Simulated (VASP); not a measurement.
# AsH3 (Pm-3m) in VASP: a series of runs, part 2 of 2

VASP 6.6.1. The steps go on from the part before.

## 5. Single point, PBE

INCAR reads:

```
PREC = Accurate
ENCUT = 500
EDIFF = 1E-6
ISMEAR = 0
SIGMA = 0.1
LREAL = False
LASPH = True
NELM = 120
ALGO = Normal
ISIF = 2
LWAVE = False
LCHARG = True
GGA = PE
LELF = True
LVHAR = True
NBANDS = 12
GGA_COMPAT = False
```

KPOINTS reads:

```
regular mesh
0
Gamma
  6 6 6
```

POSCAR reads:

```
AsH3
1.0
    3.0478309568      0.0000000000      0.0000000000
    0.0000000000      3.0478309568      0.0000000000
    0.0000000000      0.0000000000      3.0478309568
H As
3 1
Direct
    0.0000000000      0.5000000000      0.5000000000
    0.5000000000      0.0000000000      0.5000000000
    0.5000000000      0.5000000000      0.0000000000
    0.0000000000      0.0000000000      0.0000000000
```

Launch:

```sh
$ cat potpaw_PBE.64/H/POTCAR potpaw_PBE.64/As/POTCAR > POTCAR
$ mpirun -np 1 vasp_std > vasp.out
```

It took 9.2 s on 1 thread of Intel Xeon 8481C, shared host; peak memory 0.14 GiB.

Results (log left out):

```
Free energy            : -10.8839 eV
Pressure               : -0.3 GPa
Band gap on the k mesh : zero (bands 4 and 5 overlap by 4.49 eV)
```

Levels at points of the mesh, in eV from the Fermi level:
```tsv
k point	band 1	band 2	band 3	band 4	band 5	band 6	band 7	band 8	band 9
(0.00, 0.00, 0.00)	-15.83	-0.45	-0.45	0.06	0.44	0.44	0.44	14.05	14.05
(0.50, 0.00, 0.00)	-13.19	-10.05	1.08	1.19	2.09	2.09	6.62	7.44	9.23
(0.50, 0.50, 0.00)	-10.59	-7.43	-7.43	-4.59	3.59	5.44	5.44	10.23	11.61
(0.50, 0.50, 0.50)	-8.53	-3.64	-3.64	-3.64	-3.31	-3.31	-3.31	4.82	22.23
```

## 6. Relaxation of cell and atoms, PBE

This run uses another cell than the first one, of 17.52 Å³/atom.

INCAR reads:

```
SYSTEM = AsH3
PREC = Accurate ; ENCUT = 500
EDIFF = 1E-7 ; ISMEAR = 0
SIGMA = 0.1 ; LREAL = .FALSE.
LASPH = .TRUE. ; NELM = 120
ALGO = Normal ; ISIF = 3
LWAVE = .FALSE. ; LCHARG = .FALSE.
GGA = PE ; IBRION = 2
NSW = 90 ; EDIFFG = -0.04
GGA_COMPAT = .FALSE. ; NELMIN = 4
```

KPOINTS reads:

```
Automatic mesh
0
G
  4 4 4
  0 0 0
```

POSCAR reads:

```
AsH3
1.0
    4.1227948364      0.0000000000      0.0000000000
    0.0000000000      4.1227948364      0.0000000000
    0.0000000000      0.0000000000      4.1227948364
H As
3 1
Direct
    0.5000000000      0.0000000000      0.0000000000
    0.0000000000      0.5000000000      0.0000000000
    0.0000000000      0.0000000000      0.5000000000
    0.0000000000      0.0000000000      0.0000000000
```

Potentials or basis: VASP PAW PBE potentials, release 64 (H, As).

Launch:

```sh
$ cat potpaw_PBE.64/H/POTCAR potpaw_PBE.64/As/POTCAR > POTCAR
$ mpirun -np 1 vasp_std > vasp.out
```

It took 51 s on 1 thread of Intel Xeon 8481C, shared host; peak memory 0.17 GiB.

Results (log left out):

```
Free energy                           : -12.6486 eV
Relaxed volume                        : 11.91 Å³/atom
Relaxed cell                          : a = 3.625 Å, b = 3.625 Å, c = 3.625 Å, α = 90.00°, β = 90.00°, γ = 90.00°
Space group after relaxing (to 0.1 Å) : Pm-3m (No. 221)
Energy gained by relaxing             : 237.5 meV/atom
Ionic steps                           : 5
Pressure after relaxing               : -0.1 GPa
Band gap on the k mesh                : zero (bands 4 and 5 overlap by 0.98 eV)
```

The path:
| step | energy change (eV) | largest force (eV/Å) | pressure (GPa) | volume (Å³) |
| --- | --- | --- | --- | --- |
| 1 | 0.0000 | 0.0000 | -9.84 | 70.08 |
| 2 | -0.5863 | 0.0000 | -7.90 | 59.72 |
| 3 | -0.9193 | 0.0000 | -3.05 | 50.62 |
| 4 | -0.9461 | 0.0000 | 1.25 | 46.55 |
| 5 | -0.9500 | 0.0000 | -0.09 | 47.64 |

Final structure:
```
H As
1.0
     3.62508    0.00000    0.00000
     0.00000    3.62508    0.00000
     0.00000    0.00000    3.62508
H As
3 1
Direct
  0.50000 0.00000 0.00000
  0.00000 0.50000 0.00000
  0.00000 0.00000 0.50000
  0.00000 0.00000 0.00000
```

Levels at points of the mesh, in eV from the Fermi level:
| k point | band 2 | band 3 | band 4 | band 5 | band 6 | band 7 |
| --- | --- | --- | --- | --- | --- | --- |
| (0.00, 0.00, 0.00) | -2.24 | -2.24 | -0.55 | -0.55 | -0.55 | 2.82 |
| (0.50, 0.00, 0.00) | -7.29 | -1.99 | 0.01 | 0.01 | 2.06 | 6.22 |
| (0.50, 0.50, 0.00) | -6.84 | -6.84 | 0.43 | 0.54 | 2.81 | 8.90 |
| (0.50, 0.50, 0.50) | -6.46 | -6.46 | -6.46 | 4.22 | 4.22 | 4.22 |

Caveat: the k points lie up to 0.43 Å⁻¹ apart in the final cell, too coarse for converged energies and pressures of a metal; the volume moved by over 15 % at a fixed basis, so the end points are rough.

## 7. Relaxation of cell and atoms, PBE

This run uses another cell than the first one, of 11.86 Å³/atom.

INCAR reads:

```
SYSTEM = AsH3
PREC = Accurate
ENCUT = 500
EDIFF = 1E-7
ISMEAR = 0
SIGMA = 0.1
LREAL = .False.
LASPH = .True.
NELM = 120
ALGO = Normal
ISIF = 3
LWAVE = .False.
LCHARG = .False.
GGA = PE
IBRION = 2
NSW = 100
EDIFFG = -0.01
GGA_COMPAT = .False.
NELMIN = 4
```

KPOINTS reads:

```
Automatic mesh
0
Gamma
  12 12 12
  0 0 0
```

POSCAR reads:

```
AsH3
1.0
    3.6197252378      0.0000000000      0.0000000000
    0.0000000000      3.6197252378      0.0000000000
    0.0000000000      0.0000000000      3.6197252378
H As
3 1
Direct
    0.5000000000      0.0000000000      0.0000000000
    0.0000000000      0.5000000000      0.0000000000
    0.0000000000      0.0000000000      0.5000000000
    0.0000000000      0.0000000000      0.0000000000
```

Potentials or basis: VASP PAW PBE potentials, release 64 (H, As).

Launch:

```sh
$ cat potpaw_PBE.64/H/POTCAR potpaw_PBE.64/As/POTCAR > POTCAR
$ mpirun -np 1 vasp_std > vasp.out
```

OUTCAR:

```text
SYSTEM = AsH3
   PREC = Accurate
   ENCUT = 500
   EDIFF = 1E-7
   ISMEAR = 0
   LREAL = .False.
   LASPH = .True.
   NELM = 120
   ISIF = 3
   GGA = PE
   IBRION = 2
   NSW = 100
   EDIFFG = -0.01
   NELMIN = 4

 ion  position               nearest neighbor table
   1  0.500  0.000  0.000-   4 1.81   4 1.81
   2  0.000  0.500  0.000-   4 1.81   4 1.81
   3  0.000  0.000  0.500-   4 1.81   4 1.81
   4  0.000  0.000  0.000-   1 1.81   2 1.81   3 1.81   3 1.81   2 1.81   1 1.81

  LATTYP: Found a simple cubic cell.
[... 513 lines left out ...]
  --------------------------------------------------------------------------------------
  -------------------------------------------------------------------------------------
  Total       -0.0313239     -0.0313239     -0.0313239      0.0000000     -0.0000000     -0.0000000
  in kB       -1.0613877     -1.0613877     -1.0613877      0.0000000     -0.0000000     -0.0000000
  external PRESSURE =      -1.0613877 kB  Pullay stress =       0.0000000 kB

 VOLUME and BASIS-vectors are now :
 -----------------------------------------------------------------------------
  energy-cutoff  :      500.00
  volume of cell :       47.28
      direct lattice vectors                 reciprocal lattice vectors
     3.616076949 -0.000000000 -0.000000000     0.276542788  0.000000000 -0.000000000
    -0.000000000  3.616076949  0.000000000     0.000000000  0.276542788  0.000000000
     0.000000000 -0.000000000  3.616076949     0.000000000 -0.000000000  0.276542788

 POSITION                                       TOTAL-FORCE (eV/Angst)
 -----------------------------------------------------------------------------------
      1.80804     -0.00000     -0.00000        -0.000000      0.000000      0.000000
     -0.00000      1.80804      0.00000        -0.000000      0.000000      0.000000
      0.00000     -0.00000      1.80804        -0.000000      0.000000      0.000000
      0.00000      0.00000      0.00000         0.000000     -0.000000      0.000000
 -----------------------------------------------------------------------------------
    total drift:                                0.000000      0.000000     -0.000000

  FREE ENERGIE OF THE ION-ELECTRON SYSTEM (eV)
  ---------------------------------------------------
  free  energy   TOTEN  =       -13.3125487621 eV

  energy  without entropy=      -13.3054574212  energy(sigma->0) =      -13.30900309

 reached required accuracy - stopping structural energy minimisation
```

OSZICAR:

```text
N       E                     dE             d eps       ncg     rms          rms(c)
DAV:   1     0.666626450336E+01    0.66663E+01   -0.34796E+03  1344   0.789E+02
DAV:   2    -0.131386615271E+02   -0.19805E+02   -0.19201E+02  1928   0.933E+01
DAV:   3    -0.135672693083E+02   -0.42861E+00   -0.42692E+00  1624   0.171E+01
DAV:   4    -0.135684948039E+02   -0.12255E-02   -0.12251E-02  2128   0.929E-01
[... 11 lines left out ...]
DAV:   1    -0.133126380557E+02   -0.26574E-03   -0.25376E-03  1624   0.331E-01    0.445E-02
DAV:   2    -0.133125657765E+02    0.72279E-04   -0.12376E-04  1512   0.720E-02    0.210E-02
DAV:   3    -0.133125492443E+02    0.16532E-04   -0.61656E-05  1640   0.441E-02    0.807E-03
DAV:   4    -0.133125488098E+02    0.43446E-06   -0.30972E-06  1576   0.132E-02    0.156E-03
DAV:   5    -0.133125487621E+02    0.47685E-07   -0.45415E-07  1648   0.398E-03
   2 F= -.13312549E+02 E0= -.13309003E+02  d E =-.176410E-03
```

It took 22 s on 1 thread of Intel Xeon (Emerald Rapids), shared host; peak memory 0.18 GiB.

What came out:

```
Free energy                           : -13.3125 eV
Relaxed volume                        : 11.82 Å³/atom
Relaxed cell                          : a = 3.616 Å, b = 3.616 Å, c = 3.616 Å, α = 90.00°, β = 90.00°, γ = 90.00°
Space group after relaxing (to 0.1 Å) : Pm-3m (No. 221)
Energy gained by relaxing             : 0.0 meV/atom
Ionic steps                           : 2
Pressure after relaxing               : -0.1 GPa
Band gap on the k mesh                : zero (bands 4 and 5 overlap by 1.00 eV)
```

The path:
```csv
step,energy change (eV),largest force (eV/Å),pressure (GPa),volume (Å³)
1,0.0000,0.0000,-0.28,47.43
2,-0.0002,0.0000,-0.11,47.28
```

Final structure:
```
H As
1.0
     3.61608    0.00000    0.00000
     0.00000    3.61608    0.00000
     0.00000    0.00000    3.61608
H As
3 1
Direct
  0.50000 0.00000 0.00000
  0.00000 0.50000 0.00000
  0.00000 0.00000 0.50000
  0.00000 0.00000 0.00000
```

Levels at points of the mesh, in eV from the Fermi level:
```csv
k point,band 2,band 3,band 4,band 5,band 6,band 7
"(0.00, 0.00, 0.00)",-2.26,-2.26,-0.55,-0.55,-0.55,2.85
"(0.50, 0.00, 0.00)",-7.33,-2.01,0.02,0.02,2.10,6.21
"(0.50, 0.50, 0.00)",-6.89,-6.89,0.45,0.55,2.77,8.90
"(0.50, 0.50, 0.50)",-6.50,-6.50,-6.50,4.19,4.19,4.19
```

## 8. Overview

| task | level | cell | k mesh | gap on the mesh (eV) | pressure (GPa) | relaxed volume (Å³/atom) |
| --- | --- | --- | --- | --- | --- | --- |
| relaxation of cell and atoms | PBE | relaxed from a = 3.048 Å, 4 atoms, atomic positions A | 6 × 6 × 6 | none | -0.3 | - |
| single point | PBE+D3(BJ) | a = 3.612 Å, 4 atoms, atomic positions B | 12 × 12 × 12 | none | -1.5 | - |
| single point | PBE | a = 3.612 Å, 4 atoms, atomic positions B | 12 × 12 × 12 | none | 0.1 | - |
| single point | PBE | a = 3.048 Å, 4 atoms, atomic positions A | 6 × 6 × 6 | none | -0.3 | - |
| relaxation of cell and atoms | PBE | relaxed from a = 4.123 Å, 4 atoms, atomic positions B | 4 × 4 × 4 | none | -0.1 | 11.91 |
| relaxation of cell and atoms | PBE | relaxed from a = 3.620 Å, 4 atoms, atomic positions B | 12 × 12 × 12 | none | -0.1 | 11.82 |

Alike in all rows: potentials or basis VASP PAW PBE potentials, release 64 (H, As); no spin polarisation; cutoff (eV) 500; smearing gaussian 0.1 eV.

Caveats: some runs use coarse meshes; the relaxation stopped at its first step, so nothing moved (at least some runs); the volume moved by over 15 % at a fixed basis, so the end points are rough (at least some runs).

Total energies depend on the potentials used, so only differences within one code and one set of settings carry meaning.
